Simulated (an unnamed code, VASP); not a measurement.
**One calculation of CsCl, two programs**

Contents of INCAR:

```
SYSTEM = CsCl
PREC = Accurate
ENCUT = 500
EDIFF = 1E-6
ISMEAR = 0
SIGMA = 0.02
LREAL = .False.
LASPH = .True.
NELM = 120
ALGO = Normal
ISIF = 2
LWAVE = .False.
LCHARG = .False.
GGA = PE
NBANDS = 15
GGA_COMPAT = .False.
```

KPOINTS

```
Automatic mesh
0
Gamma
  6 6 6
  0 0 0
```

POSCAR

```
CsCl
1.0
    4.2472912002      0.0000000000      0.0000000000
    0.0000000000      4.2472912002      0.0000000000
    0.0000000000      0.0000000000      4.2472912002
Cs Cl
1 1
Direct
    0.0000000000      0.0000000000      0.0000000000
    0.5000000000      0.5000000000      0.5000000000
```

Input for the unnamed code:

```yaml
crystal:
  lattice:
    - [4.2472912002, 0.0, 0.0]
    - [0.0, 4.2472912002, 0.0]
    - [0.0, 0.0, 4.2472912002]
  atoms:
    - { symbol: Cs, position: [0.0, 0.0, 0.0] }
    - { symbol: Cl, position: [0.5, 0.5, 0.5] }
basis:
  ecutwfc: 420
kpoints:
  mp_grid: { grid: [6, 6, 6] }
hamiltonian:
  xc: pbe
scf:
  occupations: { method: gaussian, width: 0.02 }
output:
  forces: true
  stress: true
  eigenvalues: true
```

Alike in both runs: task single point; functional PBE; k mesh 6 × 6 × 6; occupations gaussian, width 0.02 eV; no spin polarisation.

```csv
,VASP,unnamed code
version,VASP 6.6.1,unnamed code
potentials or method,"VASP PAW PBE potentials, release 64 (Cs_sv, Cl), cutoff 500 eV","scalar-relativistic, plane waves, PAW"
valence electrons in the cell,16,16
```

```csv
,VASP,unnamed code,unnamed code less VASP
gap on the k mesh at the Fermi level (eV),4.88,4.89,+0.009
least direct gap on the mesh (eV),4.88,4.89,+0.009
pressure (GPa),-0.4,-0.4,0.00
```

Neither program's run includes spin-orbit coupling.

Time and hardware:

|  | unnamed code | VASP |
| --- | --- | --- |
| wall time | 1.4 s | not given |
| run on | 1 thread | 1 core |
| processor | Intel Xeon Platinum 8259CL (Skylake/Cascade Lake) | Intel Xeon 8259CL |
| launch command | `dft run input.yaml --threads 1 --pin off --max-ram 2560MiB --backend cpu --events-out ev --progress --plain --runs-dir out` | `mpirun -np 1 vasp_std > vasp.out` |

Each time is that of a single run on a host shared with other jobs, which can slow it. A run may also have computed things that aren't shown. The unnamed code was a development build. These times show the scale of the cost.
